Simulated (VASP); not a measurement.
# Co (P6_3/mmc) in VASP: a series of runs, part 2 of 2

VASP 6.6.1. Earlier steps stand in the parts before.

## Step 3: Relaxation of cell and atoms, RPBE+D3(BJ), collinear spin, ferromagnetic start

Contents of INCAR:

```
SYSTEM = Co
ALGO     = Normal         ! electronic algorithm
EDIFF    = 1E-6           ! SCF threshold, eV
EDIFFG   = -0.005         ! ionic threshold
ENCUT    = 600            ! plane-wave cutoff, eV
GGA      = RP             ! functional
IBRION   = 2              ! ionic algorithm
ISIF     = 3              ! what is computed and relaxed
ISMEAR   = -1             ! smearing method
ISPIN    = 2              ! spin polarisation
IVDW     = 12             ! dispersion correction
LASPH    = .TRUE.         ! aspherical terms in the spheres
LCHARG   = .FALSE.        ! write CHGCAR
LMAXMIX  = 4              ! l up to which the mixer works
LORBIT   = 11             ! projections on sites
LREAL    = .FALSE.        ! projectors in reciprocal space
LWAVE    = .FALSE.        ! write WAVECAR
MAGMOM   = 2 2            ! initial moments
NELM     = 150            ! most SCF steps
NSW      = 80             ! ionic steps
PREC     = Accurate       ! precision mode
SIGMA    = 0.05           ! smearing width, eV
```

Contents of KPOINTS:

```
k-points
0
G
  12 12 7
  0 0 0
```

Contents of POSCAR:

```
Co
1.0
    2.4719999032      0.0000000000      0.0000000000
   -1.2359999516      2.1408147143      0.0000000000
    0.0000000000      0.0000000000      4.0211440800
Co
2
Direct
    0.6666666667      0.3333333333      0.7500000000
    0.3333333333      0.6666666667      0.2500000000
```

Potentials or basis: VASP PAW PBE potentials, release 64 (Co).

The run is started by

```sh
$ cat potpaw_PBE.64/Co/POTCAR > POTCAR
$ mpirun -np 1 vasp_std > vasp.out
```

OUTCAR:

```text
SYSTEM = Co
   EDIFF = 1E-6
   EDIFFG = -0.005
   ENCUT = 600
   GGA = RP
   IBRION = 2
   ISIF = 3
   ISMEAR = -1
   ISPIN = 2
   IVDW = 12
   LASPH = .TRUE.
   LORBIT = 11
   LREAL = .FALSE.
   NELM = 150
   NSW = 80
   PREC = Accurate
 IVDW          = 12

 ion  position               nearest neighbor table
   1  0.667  0.333  0.750-   2 2.47   2 2.47   2 2.47   2 2.47   2 2.47   2 2.47
   2  0.333  0.667  0.250-   1 2.47   1 2.47   1 2.47   1 2.47   1 2.47   1 2.47

  LATTYP: Found a hexagonal cell.
 ALAT       =     2.4719999032
 C/A-ratio  =     1.6266764715

  Lattice vectors:

 A1 = (   2.4719999032,   0.0000000000,   0.0000000000)
 A2 = (  -1.2359999516,   2.1408147143,   0.0000000000)
 A3 = (   0.0000000000,   0.0000000000,   4.0211440800)

Analysis of symmetry for initial positions (statically):
=====================================================================
 Subroutine PRICEL returns:
 Original cell was already a primitive cell.
[... 951 lines left out ...]
      9      11.0984      1.00000
     10      11.1876      1.00000
     11      11.6442      0.99992
     12      17.0854      0.00000
     13      21.9116      0.00000
     14      23.6651      0.00000
     15      28.9920      0.00000

 [... further k-points ...]

 spin component 2

 k-point     1 :       0.0000    0.0000    0.0000
  band No.  band energies     occupation
      1       2.5136      1.00000
      2       7.3111      1.00000
      3      10.9000      1.00000
      4      10.9064      1.00000
      5      10.9064      1.00000
      6      11.3421      1.00000
      7      11.3421      1.00000
      8      11.8355      0.99630
      9      11.8355      0.99630
     10      11.9377      0.97210
     11      13.2670      0.00000
     12      13.2670      0.00000
     13      20.5791      0.00000
     14      34.7366      0.00000
[... 448 lines left out ...]
  FREE ENERGIE OF THE ION-ELECTRON SYSTEM (eV)
  ---------------------------------------------------
  free  energy   TOTEN  =       -17.4572094707 eV

  energy  without entropy=      -17.4449184831  energy(sigma->0) =      -17.45106398

 reached required accuracy - stopping structural energy minimisation

 total charge

# of ion       s       p       d       tot
------------------------------------------
    1        0.542   0.632   7.353   8.527
    2        0.542   0.632   7.353   8.527
--------------------------------------------------
tot          1.085   1.263  14.707  17.054

 magnetization (x)

# of ion       s       p       d       tot
------------------------------------------
    1       -0.018  -0.060   1.577   1.499
    2       -0.018  -0.060   1.577   1.499
--------------------------------------------------
tot         -0.036  -0.119   3.153   2.998
```

Run time: 1.7 min. Hardware: 1 thread of Intel Xeon 6975P-C (Granite Rapids), shared host; peak memory 0.19 GiB.

What came out:

```yaml
Free_energy: -17.4572 eV
Relaxed_volume: 9.67 Å³/atom
Relaxed_cell: a = 2.400 Å, b = 2.400 Å, c = 3.878 Å, α = 90.00°, β = 90.00°, γ = 120.00°
Space_group_after_relaxing_to_0.1_Å: P6_3/mmc (No. 194)
Energy_gained_by_relaxing: 71.2 meV/atom
Ionic_steps: 9
Pressure_after_relaxing: 0.0 GPa
Net_moment: 3.00 μB per cell
Site_moments: Co +1.50 μB
Valence_electrons_inside_the_program's_atomic_spheres: Co 8.53
Dispersion_energy_per_atom: -2.363 eV
```

The path:
```
step  energy change (eV)  largest force (eV/Å)  pressure (GPa)  volume (Å³)
   1              0.0000                0.0000          -21.34        21.28
   2              0.1261                0.0000           44.14        17.21
   3             -0.1421                0.0000           -1.05        19.42
   4             -0.1424                0.0000           -0.18        19.35
   5             -0.1424                0.0000            0.35        19.32
   6             -0.1424                0.0000           -0.45        19.37
   7             -0.1425                0.0000           -0.17        19.35
   8             -0.1425                0.0000            0.11        19.33
   9             -0.1425                0.0000            0.00        19.34
```

Final structure:
```
CELL_PARAMETERS angstrom
2.39976 0.00000 0.00000
-1.19988 2.07825 0.00000
0.00000 0.00000 3.87786
ATOMIC_POSITIONS crystal
Co 0.66667 0.33333 0.75000
Co 0.33333 0.66667 0.25000
```

Caveat: the dispersion term is far too large for a dense solid, which distorts pressure and volume; the PAW data sets were made with another functional, which shifts forces and pressure a little.

## Step 4: Single point, LDA, collinear spin, ferromagnetic start

This run uses another cell than the first one, of 10.00 Å³/atom.

Contents of INCAR:

```
PREC = Accurate ; ENCUT = 690
EDIFF = 1E-6 ; ISMEAR = -1
SIGMA = 0.05 ; LREAL = False
LASPH = True ; NELM = 200
ALGO = Normal ; ISIF = 2
LWAVE = False ; LCHARG = False
ISPIN = 2 ; MAGMOM = 2 2
LORBIT = 11 ; LMAXMIX = 4
GGA = CA ; NBANDS = 28
GGA_COMPAT = False
```

Contents of KPOINTS:

```
regular mesh
0
Gamma
  12 12 7
```

Contents of POSCAR:

```
Co
1.0
    2.4215367659      0.0000000000      0.0000000000
   -1.2107683830      2.0971123555      0.0000000000
    0.0000000000      0.0000000000      3.9390568819
Co
2
Direct
    0.6666666667      0.3333333333      0.7500000000
    0.3333333333      0.6666666667      0.2500000000
```

Potentials or basis: VASP PAW LDA potentials, release 64 (Co_sv).

The run is started by

```sh
$ cat potpaw_LDA.64/Co_sv/POTCAR > POTCAR
$ mpirun -np 1 vasp_std > vasp.out
```

Wall time 1.8 min (1 thread of Intel Xeon Platinum 8259CL at 2.50GHz (Skylake/Cascade Lake), shared host); peak memory 0.2 GiB.

The run converged. Its results:

| Item | Value |
| --- | --- |
| Free energy | -16.3622 eV |
| Pressure | -1.4 GPa |
| Net moment | 2.97 μB per cell |
| Site moments | Co +1.51 μB |
| Valence electrons inside the program's atomic spheres | Co 15.14 |

Stress tensor (GPa, compression positive):
```
-0.36  0.00  0.00
 0.00 -0.36  0.00
 0.00  0.00 -3.37
```

Levels at points of the mesh, in eV from the Fermi level:
Spin up:
```
           k point  band 16  band 17  band 18  band 19  band 20  band 21
(0.00, 0.00, 0.00)    -1.74    -1.74    -0.49    -0.49    -0.23     7.10
(0.50, 0.00, 0.00)    -0.32    -0.24    -0.15     1.68     3.86    10.30
```
Spin down:
| k point | band 13 | band 14 | band 15 | band 16 | band 17 | band 18 |
| --- | --- | --- | --- | --- | --- | --- |
| (0.00, 0.00, 0.00) | -1.18 | -0.78 | -0.78 | -0.27 | -0.27 | -0.06 |
| (0.50, 0.00, 0.00) | -1.33 | -1.24 | -0.79 | 1.25 | 1.37 | 1.43 |

## Step 5: Single point, PBEsol, collinear spin, ferromagnetic start

This run uses another cell than the first one, of 9.40 Å³/atom.

Contents of INCAR:

```
SYSTEM = Co
PREC = Accurate ; ENCUT = 690
EDIFF = 1E-6 ; ISMEAR = -1
SIGMA = 0.05 ; LREAL = .False.
LASPH = .True. ; NELM = 200
ALGO = Normal ; ISIF = 2
LWAVE = .False. ; LCHARG = .True.
ISPIN = 2 ; MAGMOM = 2 2
LORBIT = 11 ; LMAXMIX = 4
GGA = PS ; LELF = .True.
LVHAR = .True. ; NBANDS = 28
GGA_COMPAT = .False.
```

Contents of KPOINTS:

```
Automatic mesh
0
Gamma
  12 12 7
  0 0 0
```

Contents of POSCAR:

```
Co
1.0
    2.3778256237      0.0000000000      0.0000000000
   -1.1889128119      2.0592573959      0.0000000000
    0.0000000000      0.0000000000      3.8411388535
Co
2
Direct
    0.6666666667      0.3333333333      0.7500000000
    0.3333333333      0.6666666667      0.2500000000
```

Potentials or basis: VASP PAW PBE potentials, release 64 (Co_sv).

The run is started by

```sh
$ cat potpaw_PBE.64/Co_sv/POTCAR > POTCAR
$ mpirun -np 1 vasp_std > vasp.out
```

Run time: 85 s. Hardware: 1 thread of Intel Xeon Platinum 8259CL at 2.50GHz (Skylake/Cascade Lake), shared host; peak memory 0.2 GiB.

The run converged. Its results:

```
Free energy                                           : -15.4793 eV
Pressure                                              : 28.3 GPa
Net moment                                            : 2.97 μB per cell
Site moments                                          : Co +1.53 μB
Valence electrons inside the program's atomic spheres : Co 15.18
```

Levels at points of the mesh, in eV from the Fermi level:
Spin up:
```csv
k point,band 15,band 16,band 17,band 18,band 19,band 20,band 21,band 22
"(0.00, 0.00, 0.00)",-2.37,-1.93,-1.93,-0.54,-0.54,-0.24,7.73,22.96
"(0.50, 0.00, 0.00)",-2.27,-0.37,-0.24,-0.18,1.76,4.10,10.84,11.66
```
Spin down:
```
           k point  band 13  band 14  band 15  band 16  band 17  band 18
(0.00, 0.00, 0.00)    -1.29    -0.83    -0.83    -0.31    -0.31    -0.18
(0.50, 0.00, 0.00)    -1.48    -1.34    -0.83     1.37     1.54     1.57
```

Caveat: the cell stands under pressure; the PAW data sets were made with another functional, which shifts forces and pressure a little.

## Step 6: Single point, PBEsol, collinear spin, ferromagnetic start

This run uses another cell than the first one, of 9.97 Å³/atom.

Contents of INCAR:

```
SYSTEM = Co
PREC = Accurate ; ENCUT = 690
EDIFF = 1E-6 ; ISMEAR = -1
SIGMA = 0.05 ; LREAL = .False.
LASPH = .True. ; NELM = 200
ALGO = Normal ; ISIF = 2
LWAVE = .False. ; LCHARG = .False.
ISPIN = 2 ; MAGMOM = 2 2
LORBIT = 11 ; LMAXMIX = 4
GGA = PS ; NBANDS = 28
GGA_COMPAT = .False.
```

Contents of KPOINTS:

```
regular mesh
0
Gamma
  12 12 7
  0 0 0
```

Contents of POSCAR:

```
Co
1.0
    2.4252326679      0.0000000000      0.0000000000
   -1.2126163340      2.1003131005      0.0000000000
    0.0000000000      0.0000000000      3.9154709324
Co
2
Direct
    0.6666666667      0.3333333333      0.7500000000
    0.3333333333      0.6666666667      0.2500000000
```

Potentials or basis: VASP PAW PBE potentials, release 64 (Co_sv).

The run is started by

```sh
$ cat potpaw_PBE.64/Co_sv/POTCAR > POTCAR
$ mpirun -np 1 vasp_std > vasp.out
```

It took 2.8 min on 1 thread of AMD EPYC 7R43 (Zen 3), shared host; peak memory 0.18 GiB.

It converged, with:

```
Free energy                                           : -15.6141 eV
Pressure                                              : 8.4 GPa
Net moment                                            : 3.03 μB per cell
Site moments                                          : Co +1.57 μB
Valence electrons inside the program's atomic spheres : Co 15.12
```

Levels at points of the mesh, in eV from the Fermi level:
Spin up:
```csv
k point,band 15,band 16,band 17,band 18,band 19,band 20,band 21,band 22
"(0.00, 0.00, 0.00)",-2.31,-1.91,-1.91,-0.64,-0.64,-0.22,7.13,22.47
"(0.50, 0.00, 0.00)",-2.22,-0.49,-0.37,-0.32,1.54,3.74,10.31,11.05
```
Spin down:
```tsv
k point	band 11	band 12	band 13	band 14	band 15	band 16	band 17	band 18	band 19	band 20
(0.00, 0.00, 0.00)	-1.16	-1.16	-1.16	-0.73	-0.73	-0.26	-0.26	-0.20	1.13	1.13
(0.50, 0.00, 0.00)	-3.72	-2.08	-1.34	-1.22	-0.74	1.28	1.44	1.47	2.79	4.70
```

Caveat: the cell stands under pressure; the PAW data sets were made with another functional, which shifts forces and pressure a little.

## Step 7: Summary

```tsv
task	level	potentials or basis	cell	cutoff (eV)	smearing	gap on the mesh (eV)	pressure (GPa)	moment (μB)
single point	PBE	VASP PAW PBE potentials, release 64 (Co)	a = 2.472, b = 2.472, c = 4.021 Å, angles 90.0, 90.0, 120.0°, 2 atoms	520	gaussian 0.017 eV	none	3.9	3.21
relaxation of cell and atoms	RPBE+D3(BJ)	VASP PAW PBE potentials, release 64 (Co)	relaxed from a = 2.472, b = 2.472, c = 4.021 Å, angles 90.0, 90.0, 120.0°, 2 atoms	600	fermi-dirac 0.05 eV	none	0.0	3.00
single point	LDA	VASP PAW LDA potentials, release 64 (Co_sv)	a = 2.422, b = 2.422, c = 3.939 Å, angles 90.0, 90.0, 120.0°, 2 atoms	690	fermi-dirac 0.05 eV	none	-1.4	2.97
single point	PBEsol	VASP PAW PBE potentials, release 64 (Co_sv)	a = 2.378, b = 2.378, c = 3.841 Å, angles 90.0, 90.0, 120.0°, 2 atoms	690	fermi-dirac 0.05 eV	none	28.3	2.97
single point	PBEsol	VASP PAW PBE potentials, release 64 (Co_sv)	a = 2.425, b = 2.425, c = 3.915 Å, angles 90.0, 90.0, 120.0°, 2 atoms	690	fermi-dirac 0.05 eV	none	8.4	3.03
```

Alike in all rows: spin collinear, ferromagnetic start; k mesh 12 × 12 × 7.

Caveats: the cell stands under pressure (at least some runs); the PAW data sets were made with another functional, which shifts forces and pressure a little (at least some runs); the dispersion term is far too large for a dense solid, which distorts pressure and volume (at least some runs).

Total energies depend on the potentials used, so only differences within one code and one set of settings carry meaning.
